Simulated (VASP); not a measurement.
A run of VASP 6.6.1:

POSCAR

```
Si
1.0
    6.9225190533     -1.9236384845     -0.0011795827
    6.9225190533      1.9236384845     -0.0011795827
   -0.7488302693      0.0000000000      6.2940678332
Si
8
Direct
    0.0556241374      0.0556241374      0.8742192530
    0.9443758626      0.9443758626      0.1257807470
    0.5590179416      0.5590179416      0.6534804639
    0.4409820584      0.4409820584      0.3465195361
    0.2128093689      0.2128093689      0.0573829428
    0.7871906311      0.7871906311      0.9426170572
    0.7270604250      0.7270604250      0.5855363366
    0.2729395750      0.2729395750      0.4144636634
```

The input INCAR.step1:

```
SYSTEM = Si
ALGO = Normal
EDIFF = 1E-4
ENCUT = 520
GGA = PE
ISMEAR = 0
LASPH = .TRUE.
LCHARG = .FALSE.
LREAL = .FALSE.
LWAVE = .TRUE.
NBANDS = 26
NELM = 60
PREC = Accurate
SIGMA = 0.02
```

INCAR.step2

```
SYSTEM = Si
ALGO = Normal
EDIFF = 1E-6
ENCUT = 520
ISIF = 2
ISMEAR = 0
ISTART = 1
LASPH = .TRUE.
LCHARG = .FALSE.
LMIXTAU = .TRUE.
LREAL = .FALSE.
LWAVE = .FALSE.
METAGGA = R2SCAN
NBANDS = 26
NELM = 60
PREC = Accurate
SIGMA = 0.02
```

Contents of KPOINTS:

```
k-points
0
G
  10 10 6
  0 0 0
```

Potentials or basis: VASP PAW PBE potentials, release 64 (Si).

Run with:

```bash
$ cat potpaw_PBE.64/Si/POTCAR > POTCAR
$ cp INCAR.step1 INCAR
$ mpirun -np 1 vasp_std > vasp.out
$ cp INCAR.step2 INCAR
$ mpirun -np 1 vasp_std > vasp.out
```

Hardware: 1 thread of Oxide Virtual Turin-like Processor (shared host).

Question: Estimate the wall time of this run.

Answer: Wall time 85 min on 1 thread of Oxide Virtual Turin-like Processor, with other jobs on the host, peak memory 0.68 GiB. Counts: k points 172.
